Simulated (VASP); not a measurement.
Input of a VASP 6.6.1 run:

INCAR

```
  PREC = Accurate
  ENCUT = 450
  EDIFF = 1E-7
  ISMEAR = 0
  SIGMA = 0.05
  LREAL = False
  LASPH = True
  NELM = 120
  ALGO = Normal
  ISIF = 2
  LWAVE = False
  LCHARG = False
  IBRION = 2
  NSW = 80
  EDIFFG = -0.03
  GGA_COMPAT = False
  NELMIN = 4
  NELMDL = -8
  NCORE = 4
```

File KPOINTS:

```
Automatic mesh
0
Gamma
  2 2 1
```

Contents of POSCAR:

```
Si10H4Cl
1.0
    7.6791800000      0.0000000000      0.0000000000
    0.0000000000      7.6791800000      0.0000000000
    0.0000000000      0.0000000000     19.2555000000
H Si Cl
8 20 2
Selective dynamics
Direct
    0.4093920100      0.0000000000      0.0519332100  F F F
    0.0906079700      0.0000000000      0.0519332100  F F F
    0.9093919800      0.0000000000      0.0519332100  F F F
    0.5906079500      0.0000000000      0.0519332100  F F F
    0.4093920100      0.4999999800      0.0519332100  F F F
    0.0906079700      0.4999999800      0.0519332100  F F F
    0.9093919800      0.4999999800      0.0519332100  F F F
    0.5906079500      0.4999999800      0.0519332100  F F F
    0.2499999900      0.0000000000      0.0968814100  F F F
    0.7499999700      0.0000000000      0.0968814100  F F F
    0.2499999900      0.4999999800      0.0968814100  F F F
    0.7499999700      0.4999999800      0.0968814100  F F F
    0.2499999900      0.2499999900      0.1673807500  T T T
    0.7499999700      0.2499999900      0.1673807500  T T T
    0.2499999900      0.7499999700      0.1673807500  T T T
    0.7499999700      0.7499999700      0.1673807500  T T T
    0.0000000000      0.2499999900      0.2378800900  T T T
    0.4999999800      0.2499999900      0.2378800900  T T T
    0.0000000000      0.7499999700      0.2378800900  T T T
    0.4999999800      0.7499999700      0.2378800900  T T T
    0.0000000000      0.0000000000      0.3083794200  T T T
    0.4999999800      0.0000000000      0.3083794200  T T T
    0.0000000000      0.4999999800      0.3083794200  T T T
    0.4999999800      0.4999999800      0.3083794200  T T T
    0.2499999900      0.0969068900      0.3768014300  T T T
    0.7499999700      0.0969068900      0.3768014300  T T T
    0.2499999900      0.4030930900      0.3581054800  T T T
    0.7499999700      0.4030930900      0.3581054800  T T T
    0.7499999700      0.0969068900      0.4900158400  T T T
    1.0833332800      0.3010310200      0.4401599500  T T T
```

Potentials or basis: VASP PAW LDA potentials, release 64 (H, Si, Cl).

Command:

```console
$ cat potpaw_LDA.64/H/POTCAR potpaw_LDA.64/Si/POTCAR potpaw_LDA.64/Cl/POTCAR > POTCAR
$ mpirun -np 4 vasp_std > vasp.out
```

Question: Predict the energy gained by relaxing.

Answer: 76.3 meV/atom.

Question: Estimate the band gap on the k mesh.

Answer: 0.10 eV (least direct gap 0.37 eV).

The path:
```csv
step,energy change (eV),largest force on free atoms (eV/Å),pressure (GPa)
1,0.0000,2.1272,0.14
3,-0.7298,1.0937,0.19
5,-0.9670,0.9575,0.31
7,-1.2186,0.9508,0.34
9,-1.4386,0.8344,0.52
11,-1.6048,0.6304,0.53
13,-1.7040,0.6716,0.52
15,-1.8634,0.9602,0.66
17,-2.0029,0.6008,0.60
19,-2.0724,0.5486,0.60
21,-2.1249,0.7658,0.69
23,-2.1773,0.4000,0.68
25,-2.2182,0.2866,0.69
27,-2.2413,0.1703,0.65
29,-2.2522,0.2025,0.61
31,-2.2595,0.1644,0.60
33,-2.2644,0.1201,0.56
35,-2.2699,0.1449,0.54
37,-2.2733,0.1071,0.51
39,-2.2771,0.1006,0.51
41,-2.2800,0.0977,0.50
43,-2.2817,0.0853,0.48
45,-2.2830,0.0607,0.47
47,-2.2843,0.0535,0.45
49,-2.2854,0.0440,0.45
51,-2.2865,0.0635,0.44
53,-2.2876,0.0555,0.43
55,-2.2886,0.0608,0.43
57,-2.2895,0.0678,0.41
59,-2.2901,0.0457,0.41
60,-2.2904,0.0223,0.40
```

Caveat: there is no dipole correction, which matters where the two faces differ.

Time and hardware: the LDA relaxation behind this (30 atoms in its input) took 93 min of wall time on 4 MPI ranks of AMD EPYC 7R43 (Zen 3). The host was shared, so the time is rough.
